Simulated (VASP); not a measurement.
# Mg3Zn5S8 (P1) in VASP: a series of runs

Mg3Zn5S8 is run at these levels: PBEsol, r2SCAN; tasks: single point, relaxation of volume and atoms at fixed shape.

All numbers are computed with VASP 6.6.1; they aren't measurements. Logs are shortened: lines on timing, memory, paths and dates and some standing lists are left out, and cuts for length are marked.

## 1. The cell of the first run

The typed cell holds 64 atoms: a = 10.931 Å, b = 10.931 Å, c = 10.931 Å, α = 90.00°, β = 90.00°, γ = 90.00°.

## 2. Single point, PBEsol

INCAR reads:

```
  ALGO = Normal
  EDIFF = 1E-7
  ENCUT = 520
  GGA = PS
  ISIF = 2
  ISMEAR = -1
  ISYM = 0
  LASPH = T
  LCHARG = F
  LREAL = Auto
  LUSENCCL = F
  LWAVE = F
  NBANDS = 266
  NELM = 60
  PREC = Accurate
  SIGMA = 0.05
```

KPOINTS reads:

```
Automatic mesh
0
Gamma
  1 1 1
  0.25 0.25 0.25
```

POSCAR reads:

```
Mg3Zn5S8
1.0
   10.9311661018      0.0000000000      0.0000000000
    0.0000000000     10.9311661018      0.0000000000
    0.0000000000      0.0000000000     10.9311661018
Zn Mg S
20 12 32
Direct
    0.9947940000      0.0066040000      0.9995230000
    0.9982280000      0.4945060000      0.0000550000
    0.9997140000      0.4926610000      0.5001680000
    0.5022270000      0.4943310000      0.9999130000
    0.5004910000      0.4926070000      0.4996860000
    0.2482290000      0.2557260000      0.9996600000
    0.2499320000      0.2568610000      0.4994960000
    0.7514450000      0.2524490000      0.9999390000
    0.7500190000      0.2539540000      0.5001100000
    0.7520380000      0.7482520000      0.9998320000
    0.2502380000      0.4925470000      0.2497740000
    0.2496610000      0.4925410000      0.7500320000
    0.7512740000      0.0068740000      0.2461380000
    0.7518110000      0.0059290000      0.7532830000
    0.7503000000      0.4944860000      0.2481890000
    0.7502220000      0.4942940000      0.7519580000
    0.9979400000      0.2542740000      0.2477350000
    0.9982820000      0.2539510000      0.7510900000
    0.5014240000      0.2554280000      0.2498530000
    0.5018730000      0.2552430000      0.7503670000
    0.9960420000      0.0075100000      0.4989440000
    0.5048740000      0.0055470000      0.9993340000
    0.5034340000      0.0071420000      0.4996830000
    0.2480220000      0.7442040000      0.9995670000
    0.2497250000      0.7426780000      0.4998330000
    0.7500100000      0.7462370000      0.4993620000
    0.2474510000      0.0069940000      0.2473920000
    0.2479460000      0.0074090000      0.7514700000
    0.9959580000      0.7461580000      0.2460860000
    0.9960360000      0.7467710000      0.7531800000
    0.5035790000      0.7448890000      0.2473900000
    0.5034340000      0.7437800000      0.7513890000
    0.1179560000      0.1339550000      0.1185250000
    0.1236840000      0.1388030000      0.6236830000
    0.1240330000      0.6111120000      0.1253490000
    0.1226050000      0.6123620000      0.6271840000
    0.6293190000      0.1348490000      0.1287580000
    0.6308480000      0.1334240000      0.6312750000
    0.6313280000      0.6169460000      0.1187180000
    0.6259720000      0.6109810000      0.6240190000
    0.3758170000      0.3739670000      0.1241600000
    0.3757650000      0.3737870000      0.6250720000
    0.3756720000      0.8755490000      0.1234370000
    0.3759960000      0.8753550000      0.6260480000
    0.8741530000      0.3740920000      0.1235600000
    0.8741890000      0.3739220000      0.6257790000
    0.8698780000      0.8811370000      0.1196780000
    0.8700200000      0.8804230000      0.6292090000
    0.3746740000      0.1380120000      0.3743650000
    0.3762150000      0.1382000000      0.8760870000
    0.3769300000      0.6115860000      0.3733770000
    0.3750470000      0.6114770000      0.8749060000
    0.8694960000      0.1344010000      0.3687290000
    0.8744240000      0.1301930000      0.8746020000
    0.8749250000      0.6118780000      0.3747050000
    0.8699800000      0.6162220000      0.8804480000
    0.1235270000      0.3731940000      0.3735010000
    0.1227560000      0.3747120000      0.8747510000
    0.1228310000      0.8748700000      0.3746720000
    0.1189630000      0.8805830000      0.8807480000
    0.6257540000      0.3745300000      0.3744450000
    0.6263480000      0.3731650000      0.8759240000
    0.6310600000      0.8805720000      0.3686740000
    0.6346050000      0.8749640000      0.8745560000
```

Potentials or basis: VASP PAW PBE potentials, release 64 (Zn, Mg, S).

On the command line:

```sh
$ cat potpaw_PBE.64/Zn/POTCAR potpaw_PBE.64/Mg/POTCAR potpaw_PBE.64/S/POTCAR > POTCAR
$ mpirun -np 1 vasp_std > vasp.out
```

OUTCAR:

```text
EDIFF = 1E-7
   ENCUT = 520
   GGA = PS
   ISIF = 2
   ISMEAR = -1
   ISYM = 0
   LASPH = T
   LREAL = Auto
   NELM = 60
   PREC = Accurate

 ion  position               nearest neighbor table
   1  0.995  0.007  1.000-  54 2.33  60 2.33  33 2.33  47 2.34
   2  0.998  0.495  0.000-  35 2.32  45 2.32  58 2.33  56 2.33
   3  1.000  0.493  0.500-  55 2.33  36 2.33  46 2.34  57 2.34
   4  0.502  0.494  1.000-  62 2.33  52 2.33  39 2.34  41 2.34
   5  0.500  0.493  0.500-  40 2.32  61 2.33  51 2.33  42 2.33
   6  0.248  0.256  1.000-  50 2.33  58 2.33  41 2.34  33 2.34
[... 56 lines left out ...]
  63  0.631  0.881  0.369-  13 2.33  26 2.43  31 2.43  23 2.43
  64  0.635  0.875  0.875-  10 2.33  14 2.33  22 2.43  32 2.43

IMPORTANT INFORMATION: All symmetrisations will be switched off!
NOSYMM: (Re-)initialisation of all symmetry stuff for point group C_1.

----------------------------------------------------------------------------------------

                                     Primitive cell

  volume of cell :    1306.1693

  direct lattice vectors                    reciprocal lattice vectors
    10.931166102  0.000000000  0.000000000     0.091481548  0.000000000  0.000000000
     0.000000000 10.931166102  0.000000000     0.000000000  0.091481548  0.000000000
     0.000000000  0.000000000 10.931166102     0.000000000  0.000000000  0.091481548

  length of vectors
    10.931166102 10.931166102 10.931166102     0.091481548  0.091481548  0.091481548

  position of ions in fractional coordinates (direct lattice)
     0.994794000  0.006604000  0.999523000
     0.998228000  0.494506000  0.000055000
     0.999714000  0.492661000  0.500168000
     0.502227000  0.494331000  0.999913000
     0.500491000  0.492607000  0.499686000
     0.248229000  0.255726000  0.999660000
[... 56 lines left out ...]
     0.631060000  0.880572000  0.368674000
     0.634605000  0.874964000  0.874556000

  ion indices of the primitive-cell ions
   primitive index   ion index
                 1           1
                 2           2
                 3           3
                 4           4
                 5           5
                 6           6
[... 56 lines left out ...]
                63          63
                64          64

----------------------------------------------------------------------------------------

 KPOINTS: Automatic mesh

Automatic generation of k-mesh.
 Grid dimensions read from file:
 generate k-points for:    1    1    1
[... 46 lines left out ...]
   NSW    =      0    number of steps for IOM
   IBRION =     -1    ionic relax: 0-MD 1-quasi-New 2-CG
   NFREE  =      0    steps in history (QN), initial steepest desc. (CG)
   ISIF   =      2    stress and relaxation
   ISYM   =      0    0-nonsym 1-usesym 2-fastsym
   POTIM  = 0.5000    time-step for ionic-motion
   TEBEG  =    0.0;   TEEND  =   0.0 temperature during run
   PSTRESS=    0.0 pullay stress
   NELECT =     456.0000    total number of electrons
   NUPDOWN=      -1.0000    fix difference up-down
   EMIN   =  10.00;   EMAX   =-10.00  energy-range for DOS
   EFERMI =   0.00;   METHOD = LEGACY
   ISMEAR =    -1;   SIGMA  =   0.05  broadening in eV -4-tet -1-fermi 0-gaus
   EFERMI_NEDOS =   21; number of points for ismear=-14 and -15
   IALGO  =     38    algorithm
   IMIX   =      4    mixing-type and parameters
     AMIX     =   0.40;   BMIX     =  1.00
     AMIX_MAG =   1.60;   BMIX_MAG =  1.00
  volume/ion in A,a.u.               =      20.41       137.73
  Fermi-wavevector in a.u.,A,eV,Ry     =   1.152736  2.178356 18.079433  1.328801
  Thomas-Fermi vector in A             =   2.289385
   LORBIT       =      0    0 simple, 1 ext, 2 COOP (PROOUT), +10 PAW based schemes
   GGA     = PS    functional components
   LHFCALC =     F    Hartree Fock is set to
   AEXX    =    0.0000 exact exchange contribution
   IVDW    =     0    specifies the selected vdW correction
   LEPSILON=     F    determine dielectric tensor
   LRPA    =     F    only Hartree local field effects (RPA)
 non-spin polarized calculation
  energy-cutoff  :      520.00
  volume of cell :     1306.17
 maximum number of plane-waves:     35129
 NGX is ok and might be reduce to    84

 number of electron     455.9999844 magnetization

 Free energy of the ion-electron system (eV)
  ---------------------------------------------------
  ext. energy  EPLUGINS =         0.00000000
  ---------------------------------------------------
  free energy    TOTEN  =      -258.14872097 eV

  energy without entropy =     -258.14872097  energy(sigma->0) =     -258.14872097

 E-fermi :   3.0352     XC(G=0):  -9.4242

 val. band max:        1.7598542745   @ k =   0.2500  -0.2500   0.2500
 cond. band min:       5.0387527420   @ k =  -0.2500   0.2500   0.2500
 fundamental gap:      3.2788984676
 Fermi energy:         3.0352121938

 k-point     1 :       0.2500    0.2500    0.2500
  band No.  band energies     occupation
      1     -10.7802      2.00000
      2     -10.5300      2.00000
      3     -10.4980      2.00000
      4     -10.3827      2.00000
      5     -10.3080      2.00000
      6     -10.1528      2.00000
[... 961 lines left out ...]
    239       6.1867      0.00000
    240       6.2328      0.00000
 [bands above 240 left out]

------------------------ aborting loop because EDIFF is reached ----------------------------------------

  FORCE on cell =-STRESS in cart. coord.  units (eV):
  Direction    XX          YY          ZZ          XY          YZ          ZX
  --------------------------------------------------------------------------------------
  -------------------------------------------------------------------------------------
  Total        0.3020836      1.6393563      0.1690215     -0.0692239      0.0542435      0.2504102
  in kB        0.3705426      2.0108721      0.2073257     -0.0849116      0.0665363      0.3071589
  external PRESSURE =       0.8629135 kB  Pullay stress =       0.0000000 kB

 VOLUME and BASIS-vectors are now :
 -----------------------------------------------------------------------------
  energy-cutoff  :      520.00
  volume of cell :     1306.17
      direct lattice vectors                 reciprocal lattice vectors
    10.931166102  0.000000000  0.000000000     0.091481548  0.000000000  0.000000000
     0.000000000 10.931166102  0.000000000     0.000000000  0.091481548  0.000000000
     0.000000000  0.000000000 10.931166102     0.000000000  0.000000000  0.091481548

 POSITION                                       TOTAL-FORCE (eV/Angst)
 -----------------------------------------------------------------------------------
     10.87426      0.07219     10.92595        -0.009296     -0.008798     -0.015441
     10.91180      5.40553      0.00060        -0.008415     -0.007395     -0.009815
     10.92804      5.38536      5.46742        -0.006907     -0.010907     -0.001316
      5.48993      5.40361     10.93022        -0.005295     -0.009413     -0.010258
      5.47095      5.38477      5.46215        -0.005322     -0.011156     -0.002556
      2.71343      2.79538     10.92745        -0.011325     -0.013658     -0.011857
[... 56 lines left out ...]
      6.89822      9.62568      4.03004        -0.016450     -0.006113      0.007187
      6.93697      9.56438      9.55992        -0.017663      0.002393      0.002934
 -----------------------------------------------------------------------------------
    total drift:                                0.003003     -0.012067     -0.005354

  FREE ENERGIE OF THE ION-ELECTRON SYSTEM (eV)
  ---------------------------------------------------
  free  energy   TOTEN  =      -258.1487209726 eV

  energy  without entropy=     -258.1487209726  energy(sigma->0) =     -258.14872097
```

Run time: 5.3 min. Hardware: 1 × NVIDIA H100 80GB with 1 thread of AMD EPYC 7R13 (Zen 3), shared host; peak memory 2.3 GiB.

What came out:

```
Free energy            : -258.1487 eV
Pressure               : 0.1 GPa
Largest force          : 0.031 eV/Å
Band gap on the k mesh : 3.28 eV
```

Forces on the atoms (eV/Å):
```
Zn  -0.009 -0.009 -0.015
Zn  -0.008 -0.007 -0.010
Zn  -0.007 -0.011 -0.001
Zn  -0.005 -0.009 -0.010
Zn  -0.005 -0.011 -0.003
Zn  -0.011 -0.014 -0.012
Zn  -0.007 -0.014 -0.006
Zn  -0.007 -0.013 -0.012
Zn  -0.016 -0.016 -0.004
Zn  -0.013 -0.009 -0.016
Zn  -0.004 -0.014 -0.006
Zn  -0.003 -0.010 -0.005
Zn  -0.010 -0.013 -0.012
Zn  -0.017 -0.011 -0.012
Zn  -0.011 -0.008 -0.010
Zn  -0.007 -0.009 -0.005
Zn  -0.008 -0.015 -0.010
Zn  -0.012 -0.014 -0.007
Zn  -0.007 -0.017 -0.010
Zn  -0.006 -0.015 -0.007
Mg   0.005  0.004  0.006
Mg   0.002  0.000 -0.002
Mg   0.002 -0.001  0.006
Mg   0.007  0.004  0.003
Mg   0.007  0.002  0.008
Mg   0.006  0.003  0.008
Mg   0.003  0.001  0.002
Mg   0.005  0.001  0.004
Mg   0.004  0.003  0.005
Mg   0.007  0.005  0.006
Mg   0.004  0.000  0.004
Mg   0.002  0.003  0.004
S    0.015  0.000  0.022
S    0.002 -0.017 -0.002
S   -0.003  0.027  0.003
S   -0.001  0.023 -0.003
S   -0.008  0.002 -0.003
S    0.000 -0.005 -0.004
S   -0.002  0.018  0.021
S    0.005  0.028 -0.001
S    0.009  0.012  0.014
S    0.009  0.013  0.006
S   -0.006 -0.005 -0.009
S   -0.009 -0.006 -0.011
S    0.010  0.015  0.007
S    0.015  0.013  0.007
S    0.017 -0.003  0.025
S    0.006 -0.015 -0.013
S    0.003 -0.016 -0.002
S    0.004 -0.015  0.001
S   -0.001  0.028 -0.002
S   -0.002  0.021  0.003
S    0.024  0.001  0.020
S    0.015  0.017  0.022
S    0.002  0.026  0.001
S    0.015  0.019 -0.002
S    0.010  0.012  0.005
S    0.006  0.013  0.013
S   -0.010 -0.006 -0.011
S    0.006 -0.013 -0.016
S    0.015  0.016  0.008
S    0.009  0.015  0.014
S   -0.016 -0.006  0.007
S   -0.018  0.002  0.003
```

Stress tensor (GPa, compression positive):
```
 0.04 -0.01  0.03
-0.01  0.20  0.01
 0.03  0.01  0.02
```

Caveat: the PAW data sets were made with another functional, which shifts forces and pressure a little; a shifted mesh leaves out Γ, where band edges can lie.

## 3. Single point, r2SCAN

Edit POSCAR of step 2 so:

```diff
@@ -2,5 +2,5 @@
 1.0
-   10.9311661018      0.0000000000      0.0000000000
-    0.0000000000     10.9311661018      0.0000000000
-    0.0000000000      0.0000000000     10.9311661018
+   10.9311660000      0.0000000000      0.0000000000
+    0.0000000000     10.9311660000      0.0000000000
+    0.0000000000      0.0000000000     10.9311660000
 Zn Mg S
```

INCAR.step1 reads:

```
PREC     = Accurate       # precision mode
ENCUT    = 520            # plane-wave cutoff, eV
ISMEAR   = -1             # smearing method
SIGMA    = 0.05           # smearing width, eV
LREAL    = Auto         
LASPH    = True           # aspherical terms in the spheres
NELM     = 80             # most SCF steps
ISYM     = 0            
NBANDS   = 266            # bands
GGA      = PE             # functional
ALGO     = Normal         # electronic algorithm
EDIFF    = 1E-4           # SCF threshold, eV
LWAVE    = True           # write WAVECAR
LCHARG   = False          # write CHGCAR
LUSENCCL = False
```

INCAR.step2 reads:

```
PREC     = Accurate       # precision mode
ENCUT    = 520            # plane-wave cutoff, eV
EDIFF    = 1E-6           # SCF threshold, eV
ISMEAR   = -1             # smearing method
SIGMA    = 0.05           # smearing width, eV
LREAL    = Auto         
LASPH    = True           # aspherical terms in the spheres
NELM     = 80             # most SCF steps
ALGO     = Normal         # electronic algorithm
ISIF     = 2              # what is computed and relaxed
LWAVE    = False          # write WAVECAR
LCHARG   = False          # write CHGCAR
METAGGA  = R2SCAN         # meta-GGA
LMIXTAU  = True         
ISYM     = 0            
NBANDS   = 266            # bands
ISTART   = 1            
LUSENCCL = False
```

KPOINTS is that of step 2.

Potentials or basis: VASP PAW PBE potentials, release 64 (Zn, Mg, S).

On the command line:

```sh
$ cat potpaw_PBE.64/Zn/POTCAR potpaw_PBE.64/Mg/POTCAR potpaw_PBE.64/S/POTCAR > POTCAR
$ cp INCAR.step1 INCAR
$ mpirun -np 1 vasp_std > vasp.out
$ cp INCAR.step2 INCAR
$ mpirun -np 1 vasp_std > vasp.out
```

Run time: 9.8 min. Hardware: 1 × NVIDIA H100 80GB with 1 thread of AMD EPYC 7R13 (Zen 3), shared host; peak memory 2.5 GiB.

Results (log left out):

```
Free energy            : -562.0581 eV
Pressure               : 0.9 GPa
Largest force          : 0.161 eV/Å
Band gap on the k mesh : 3.95 eV
```

Forces in eV/Å, atoms in the order of the input:
```
Zn  -0.027 -0.015 -0.008
Zn  -0.001 -0.026 -0.011
Zn  -0.002 -0.007 -0.005
Zn  -0.006 -0.024 -0.009
Zn  -0.012 -0.008  0.003
Zn  -0.003 -0.003 -0.007
Zn  -0.004 -0.021  0.004
Zn  -0.017 -0.013 -0.015
Zn  -0.015 -0.002 -0.007
Zn  -0.017 -0.006 -0.013
Zn  -0.009 -0.010 -0.003
Zn   0.004 -0.008 -0.006
Zn  -0.019 -0.014 -0.023
Zn  -0.028 -0.006 -0.008
Zn  -0.014 -0.026 -0.004
Zn  -0.009 -0.024 -0.010
Zn  -0.005  0.001 -0.009
Zn  -0.009 -0.003 -0.010
Zn  -0.017 -0.002 -0.010
Zn  -0.011  0.003 -0.011
Mg   0.007  0.003  0.006
Mg   0.000  0.002  0.003
Mg   0.003 -0.001  0.007
Mg   0.010  0.005  0.006
Mg   0.007  0.007  0.009
Mg   0.009  0.000  0.007
Mg   0.006 -0.004  0.003
Mg   0.009  0.003  0.004
Mg   0.010 -0.002  0.011
Mg   0.005  0.005  0.007
Mg   0.005  0.002  0.000
Mg   0.002  0.001  0.003
S    0.080 -0.064  0.086
S    0.001 -0.147  0.000
S   -0.004  0.160 -0.002
S    0.002  0.153 -0.006
S   -0.070 -0.064 -0.068
S   -0.062 -0.068 -0.071
S   -0.065  0.083  0.085
S    0.005  0.161  0.000
S    0.010  0.012  0.014
S    0.011  0.012  0.005
S   -0.002 -0.008 -0.010
S   -0.006 -0.009 -0.011
S    0.011  0.014  0.007
S    0.017  0.012  0.007
S    0.078 -0.073  0.086
S    0.072 -0.086 -0.080
S    0.005 -0.143 -0.003
S    0.005 -0.145 -0.001
S   -0.001  0.156 -0.001
S    0.000  0.151  0.002
S    0.089 -0.063  0.086
S    0.017  0.015  0.022
S    0.000  0.159 -0.003
S    0.079  0.086 -0.066
S    0.011  0.011  0.003
S    0.006  0.012  0.012
S   -0.013 -0.005 -0.016
S    0.070 -0.086 -0.084
S    0.017  0.016  0.008
S    0.011  0.015  0.015
S   -0.081 -0.079  0.075
S   -0.143  0.001  0.005
```

Stress tensor (GPa, compression positive):
```
 0.88 -0.01  0.03
-0.01  0.99  0.01
 0.03  0.01  0.86
```

Levels at points of the mesh, in eV from the valence-band top:
| k point | band 225 | band 226 | band 227 | band 228 | band 229 | band 230 | band 231 | band 232 |
| --- | --- | --- | --- | --- | --- | --- | --- | --- |
| (0.25, 0.25, 0.25) | -0.29 | -0.28 | -0.01 | 0.00 | 3.97 | 4.31 | 4.32 | 4.39 |

Caveat: the PAW data sets were made with another functional, which shifts forces and pressure a little; a shifted mesh leaves out Γ, where band edges can lie. A k mesh can miss the band edges.

[end of part 1 of 2]
